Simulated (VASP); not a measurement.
# SnS (Pnma) in VASP: single point with PBEsol+D4

Aim: the single point of SnS with PBEsol+D4.

All numbers are computed with VASP 6.6.1; they aren't measurements. Logs are shortened: lines on timing, memory, paths and dates and some standing lists are left out, and cuts for length are marked.

**The experiment to reproduce.**

“Linear dichroism of the optical properties of SnS and SnSe van der Waals crystals”, 2024, arxiv:2409.17412 reports, for a bulk crystal of SnS at 20 K: band gap 1.16 eV (indirect).

The results are compared with them further down.

## (1) The cell of the first run

It takes space group Pnma (No. 62, orthorhombic). The conventional cell has a = 10.987 Å, b = 3.967 Å, c = 4.150 Å, α = 90.00°, β = 90.00°, γ = 90.00°. Within 3.5 Å of Sn (site symmetry m) lie 6 S at 2.62 to 3.29 Å and 2 Sn at 3.37 Å. S (site symmetry m) has 6 Sn at 2.62 to 3.29 Å within 3.5 Å.

## (2) Single point, PBEsol+D4

Input file INCAR:

```
PREC = Accurate
ENCUT = 500
EDIFF = 1E-6
ISMEAR = -1
SIGMA = 0.05
LREAL = F
LASPH = T
NELM = 120
ALGO = Normal
ISIF = 2
LWAVE = F
LCHARG = F
GGA = PS
IVDW = 13
NBANDS = 50
GGA_COMPAT = F
```

Input file KPOINTS:

```
Automatic mesh
0
Gamma
  3 7 6
```

Input file POSCAR:

```
SnS
1.0
   10.9865940409      0.0000000000      0.0000000000
    0.0000000000      3.9665983064      0.0000000000
    0.0000000000      0.0000000000      4.1504222593
Sn S
4 4
Direct
    0.8821249367      0.7500000000      0.9003715164
    0.6178750633      0.2500000000      0.4003715164
    0.3821249367      0.7500000000      0.5996284836
    0.1178750633      0.2500000000      0.0996284836
    0.1454782504      0.7500000000      0.5248906982
    0.3545217496      0.2500000000      0.0248906982
    0.6454782504      0.7500000000      0.9751093018
    0.8545217496      0.2500000000      0.4751093018
```

Potentials or basis: VASP PAW PBE potentials, release 64 (Sn_d, S).

Launch:

```bash
cat potpaw_PBE.64/Sn_d/POTCAR potpaw_PBE.64/S/POTCAR > POTCAR
mpirun -np 1 vasp_std > vasp.out
```

OUTCAR:

```text
PREC = Accurate
   ENCUT = 500
   EDIFF = 1E-6
   ISMEAR = -1
   LREAL = F
   LASPH = T
   NELM = 120
   ISIF = 2
   GGA = PS
   IVDW = 13

 ion  position               nearest neighbor table
   1  0.882  0.750  0.900-   7 2.62   8 2.67   8 2.67   8 3.12   8 3.12   4 3.37   4 3.37
   2  0.618  0.250  0.400-   8 2.62   7 2.67   7 2.67   7 3.12   7 3.12   3 3.37   3 3.37
   3  0.382  0.750  0.600-   5 2.62   6 2.67   6 2.67   6 3.12   6 3.12   2 3.37   2 3.37
   4  0.118  0.250  0.100-   6 2.62   5 2.67   5 2.67   5 3.12   5 3.12   1 3.37   1 3.37
   5  0.145  0.750  0.525-   3 2.62   4 2.67   4 2.67   4 3.12   4 3.12
   6  0.355  0.250  0.025-   4 2.62   3 2.67   3 2.67   3 3.12   3 3.12
   7  0.645  0.750  0.975-   1 2.62   2 2.67   2 2.67   2 3.12   2 3.12
   8  0.855  0.250  0.475-   2 2.62   1 2.67   1 2.67   1 3.12   1 3.12

  LATTYP: Found a simple orthorhombic cell.
 ALAT       =     3.9665983064
 B/A-ratio  =     1.0463429717
 C/A-ratio  =     2.7697773236

  Lattice vectors:

 A1 = (   0.0000000000,   3.9665983064,   0.0000000000)
 A2 = (   0.0000000000,   0.0000000000,   4.1504222593)
 A3 = (  10.9865940409,   0.0000000000,   0.0000000000)

Analysis of symmetry for initial positions (statically):
=====================================================================
 Subroutine PRICEL returns:
 Original cell was already a primitive cell.

 Routine SETGRP: Setting up the symmetry group for a
 simple orthorhombic supercell.

 Subroutine GETGRP returns: Found  8 space group operations
 (whereof  2 operations were pure point group operations)
 out of a pool of  8 trial point group operations.

The static configuration has the point symmetry S_2 .
 The point group associated with its full space group is D_2h.

Analysis of symmetry for dynamics (positions and initial velocities):
=====================================================================
 Subroutine PRICEL returns:
 Original cell was already a primitive cell.

 Routine SETGRP: Setting up the symmetry group for a
 simple orthorhombic supercell.

 Subroutine GETGRP returns: Found  8 space group operations
 (whereof  2 operations were pure point group operations)
 out of a pool of  8 trial point group operations.

The dynamic configuration has the point symmetry S_2 .
 The point group associated with its full space group is D_2h.

 Subroutine INISYM returns: Found  8 space group operations
 (whereof  2 operations are pure point group operations),
 and found     1 'primitive' translations

----------------------------------------------------------------------------------------

                                     Primitive cell

  volume of cell :     180.8729

  direct lattice vectors                    reciprocal lattice vectors
    10.986594041  0.000000000  0.000000000     0.091020019  0.000000000  0.000000000
     0.000000000  3.966598306  0.000000000     0.000000000  0.252105185  0.000000000
     0.000000000  0.000000000  4.150422259     0.000000000  0.000000000  0.240939340

  length of vectors
    10.986594041  3.966598306  4.150422259     0.091020019  0.252105185  0.240939340

  position of ions in fractional coordinates (direct lattice)
     0.882124937  0.750000000  0.900371516
     0.617875063  0.250000000  0.400371516
     0.382124937  0.750000000  0.599628484
     0.117875063  0.250000000  0.099628484
     0.145478250  0.750000000  0.524890698
     0.354521750  0.250000000  0.024890698
     0.645478250  0.750000000  0.975109302
     0.854521750  0.250000000  0.475109302

  ion indices of the primitive-cell ions
   primitive index   ion index
                 1           1
                 2           2
                 3           3
                 4           4
                 5           5
                 6           6
                 7           7
                 8           8

----------------------------------------------------------------------------------------

 KPOINTS: Automatic mesh

Automatic generation of k-mesh.
 Grid dimensions read from file:
 generate k-points for:    3    7    6

 Generating k-lattice:

  Cartesian coordinates                     Fractional coordinates (reciprocal lattice)
     0.030340006  0.000000000  0.000000000     0.333333333  0.000000000  0.000000000
     0.000000000  0.036015026  0.000000000     0.000000000  0.142857143  0.000000000
     0.000000000  0.000000000  0.040156557     0.000000000  0.000000000  0.166666667

  Length of vectors
     0.030340006  0.036015026  0.040156557

  Shift w.r.t. Gamma in fractional coordinates (k-lattice)
     0.000000000  0.000000000  0.000000000

 Subroutine IBZKPT returns following result:
 ===========================================

 Found     32 irreducible k-points:

 Following reciprocal coordinates:
            Coordinates               Weight
  0.000000  0.000000  0.000000      1.000000
  0.333333  0.000000  0.000000      2.000000
  0.000000  0.142857  0.000000      2.000000
  0.333333  0.142857  0.000000      4.000000
  0.000000  0.285714  0.000000      2.000000
  0.333333  0.285714  0.000000      4.000000
[... 16 lines left out ...]
  0.000000  0.428571  0.333333      4.000000
  0.333333  0.428571  0.333333      8.000000
 [... further k-points ...]
   k-points           NKPTS =     32   k-points in BZ     NKDIM =     32   number of bands    NBANDS=     50
   number of dos      NEDOS =    301   number of ions     NIONS =      8
   total plane-waves  NPLWV =  72000
   dimension x,y,z NGX =    80 NGY =   30 NGZ =   30
   dimension x,y,z NGXF=   160 NGYF=   60 NGZF=   60
   ions per type =               4   4
   NGX,Y,Z   is equivalent  to a cutoff of  12.11, 12.57, 12.02 a.u.
   NGXF,Y,Z  is equivalent  to a cutoff of  24.21, 25.15, 24.03 a.u.
 SYSTEM =  unknown system
   PREC   = accura    normal or accurate (medium, high low for compatibility)
   ISTART =      0    job   : 0-new  1-cont  2-samecut
   ICHARG =      2    charge: 1-file 2-atom 10-const
   ISPIN  =      1    spin polarized calculation?
   LNONCOLLINEAR =      F non collinear calculations
   LSORBIT =      F    spin-orbit coupling
   LASPH  =      T    aspherical Exc in radial PAW
   ENCUT  =  500.0 eV  36.75 Ry    6.06 a.u.  20.03  7.23  7.57*2*pi/ulx,y,z
   NELM   =    120;   NELMIN=  2; NELMDL= -5     # of ELM steps
   EDIFF  = 0.1E-05   stopping-criterion for ELM
   LREAL  =      F    real-space projection
   EDIFFG = 0.1E-04   stopping-criterion for IOM
   NSW    =      0    number of steps for IOM
   IBRION =     -1    ionic relax: 0-MD 1-quasi-New 2-CG
   NFREE  =      0    steps in history (QN), initial steepest desc. (CG)
   ISIF   =      2    stress and relaxation
   ISYM   =      2    0-nonsym 1-usesym 2-fastsym
   POTIM  = 0.5000    time-step for ionic-motion
   TEBEG  =    0.0;   TEEND  =   0.0 temperature during run
   PSTRESS=    0.0 pullay stress
   NELECT =      80.0000    total number of electrons
   NUPDOWN=      -1.0000    fix difference up-down
   EMIN   =  10.00;   EMAX   =-10.00  energy-range for DOS
   EFERMI =   0.00;   METHOD = LEGACY
   ISMEAR =    -1;   SIGMA  =   0.05  broadening in eV -4-tet -1-fermi 0-gaus
   EFERMI_NEDOS =   21; number of points for ismear=-14 and -15
   IALGO  =     38    algorithm
   IMIX   =      4    mixing-type and parameters
     AMIX     =   0.40;   BMIX     =  1.00
     AMIX_MAG =   1.60;   BMIX_MAG =  1.00
  volume/ion in A,a.u.               =      22.61       152.57
  Fermi-wavevector in a.u.,A,eV,Ry     =   1.247327  2.357106 21.168277  1.555824
  Thomas-Fermi vector in A             =   2.381464
   LORBIT       =      0    0 simple, 1 ext, 2 COOP (PROOUT), +10 PAW based schemes
   GGA     = PS    functional components
   LHFCALC =     F    Hartree Fock is set to
   AEXX    =    0.0000 exact exchange contribution
   IVDW    =    13    specifies the selected vdW correction
   LEPSILON=     F    determine dielectric tensor
   LRPA    =     F    only Hartree local field effects (RPA)
 non-spin polarized calculation
  energy-cutoff  :      500.00
  volume of cell :      180.87
 maximum number of plane-waves:      4619
   NGX = 41   NGY = 15   NGZ = 15

 number of electron      79.9999965 magnetization

 Free energy of the ion-electron system (eV)
  ---------------------------------------------------
  ext. energy  EPLUGINS =         0.00000000
  ---------------------------------------------------
  free energy    TOTEN  =       -38.35331641 eV

  energy without entropy =      -38.35316396  energy(sigma->0) =      -38.35324018

 E-fermi :   7.3144     XC(G=0): -10.3787

 val. band max:        7.0381271356   @ k =   0.0000   0.2857   0.0000
 cond. band min:       7.5476152623   @ k =   0.0000   0.0000   0.0000
 fundamental gap:      0.5094881267
 Fermi energy:         7.3143531442

 k-point     1 :       0.0000    0.0000    0.0000
  band No.  band energies     occupation
      1     -14.3306      2.00000
      2     -14.3048      2.00000
      3     -14.3031      2.00000
      4     -14.2954      2.00000
      5     -14.2922      2.00000
      6     -14.2877      2.00000
[... 42 lines left out ...]
     49      11.8983      0.00000
     50      12.3392      0.00000

 k-point     2 :       0.3333    0.0000    0.0000
  band No.  band energies     occupation
      1     -14.3257      2.00000
      2     -14.3132      2.00000
      3     -14.3026      2.00000
      4     -14.2981      2.00000
      5     -14.2899      2.00000
      6     -14.2856      2.00000
[... 42 lines left out ...]
     49      11.9109      0.00000
     50      12.2293      0.00000

 k-point     3 :       0.0000    0.1429    0.0000
  band No.  band energies     occupation
      1     -14.3220      2.00000
      2     -14.3010      2.00000
      3     -14.2967      2.00000
      4     -14.2940      2.00000
      5     -14.2934      2.00000
      6     -14.2929      2.00000
[... 1102 lines left out ...]
     49      11.8036      0.00000
     50      12.3802      0.00000

 k-point    24 :       0.3333    0.4286    0.3333
  band No.  band energies     occupation
      1     -14.3260      2.00000
      2     -14.3241      2.00000
      3     -14.3183      2.00000
      4     -14.3167      2.00000
      5     -14.2900      2.00000
      6     -14.2887      2.00000
[... 42 lines left out ...]
     49      12.2759      0.00000
     50      12.4843      0.00000

 [... further k-points ...]

------------------------ aborting loop because EDIFF is reached ----------------------------------------

  DFT-D4 for vdW energy calculation

  Edisp (eV):   -1.81354

  FORCE on cell =-STRESS in cart. coord.  units (eV):
  Direction    XX          YY          ZZ          XY          YZ          ZX
  --------------------------------------------------------------------------------------
  -------------------------------------------------------------------------------------
  Total      -0.04468    -0.01582     0.01524     0.00000    -0.00000     0.00000
  in kB      -0.39580    -0.14010     0.13497     0.00000    -0.00000     0.00000
  external pressure =       -0.13 kB  Pullay stress =        0.00 kB

 VOLUME and BASIS-vectors are now :
 -----------------------------------------------------------------------------
  energy-cutoff  :      500.00
  volume of cell :      180.87
      direct lattice vectors                 reciprocal lattice vectors
    10.986594041  0.000000000  0.000000000     0.091020019  0.000000000  0.000000000
     0.000000000  3.966598306  0.000000000     0.000000000  0.252105185  0.000000000
     0.000000000  0.000000000  4.150422259     0.000000000  0.000000000  0.240939340

 POSITION                                       TOTAL-FORCE (eV/Angst)
 -----------------------------------------------------------------------------------
      9.69155      2.97495      3.73692         0.006940     -0.000000      0.007671
      6.78834      0.99165      1.66171        -0.006940     -0.000000      0.007671
      4.19825      2.97495      2.48871         0.006940      0.000000     -0.007671
      1.29505      0.99165      0.41350        -0.006940      0.000000     -0.007671
      1.59831      2.97495      2.17852        -0.003008      0.000000      0.004843
      3.89499      0.99165      0.10331         0.003008     -0.000000      0.004843
      7.09161      2.97495      4.04712        -0.003008     -0.000000     -0.004843
      9.38828      0.99165      1.97190         0.003008     -0.000000     -0.004843
 -----------------------------------------------------------------------------------
    total drift:                               -0.000000      0.000000      0.000000

  FREE ENERGIE OF THE ION-ELECTRON SYSTEM (eV)
  ---------------------------------------------------
  free  energy   TOTEN  =       -40.1668532378 eV

  energy  without entropy=      -40.1667007855  energy(sigma->0) =      -40.16677701
```

Wall time 4.2 min (1 thread of Oxide Virtual Turin-like, shared host); peak memory 0.33 GiB.

What came out:

```
Free energy                : -40.1669 eV
Pressure                   : 0.0 GPa
Largest force              : 0.010 eV/Å
Band gap on the k mesh     : 0.51 eV (least direct gap 0.61 eV)
Dispersion energy per atom : -0.227 eV
```

Forces on the atoms (eV/Å):
```
Sn   0.007  0.000  0.008
Sn  -0.007  0.000  0.008
Sn   0.007  0.000 -0.008
Sn  -0.007  0.000 -0.008
S   -0.003  0.000  0.005
S    0.003  0.000  0.005
S   -0.003  0.000 -0.005
S    0.003  0.000 -0.005
```

Levels at points of the mesh, in eV from the valence-band top:
```csv
k point,band 38,band 39,band 40,band 41,band 42,band 43
"(0.00, 0.00, 0.00)",-1.46,-0.94,-0.84,0.51,2.90,2.96
"(0.00, 0.00, 0.50)",-1.07,-0.17,-0.17,1.32,1.32,1.55
```

Caveat: semilocal functionals underestimate gaps, and a narrow one can read as zero; the PAW data sets were made with another functional, which shifts forces and pressure a little; spin-orbit coupling is left out, which moves the levels of the heavy elements.

## (3) How close it comes

Step 2. Measured gap of SnS: 1.16 eV (indirect; 20 K; “Linear dichroism of the optical properties of SnS and SnSe van der Waals crystals”, 2024, arxiv:2409.17412). This calculation gives 0.51 eV (-0.65 eV). 2 values of this kind are on record (1.09 to 1.16 eV); this one was drawn at random. Spin-orbit coupling on Sn is left out. The value is that of PBEsol+D4 on a finite k mesh, which can miss the band edges, without temperature or zero-point motion. Semilocal functionals fall short of measured gaps as a rule.
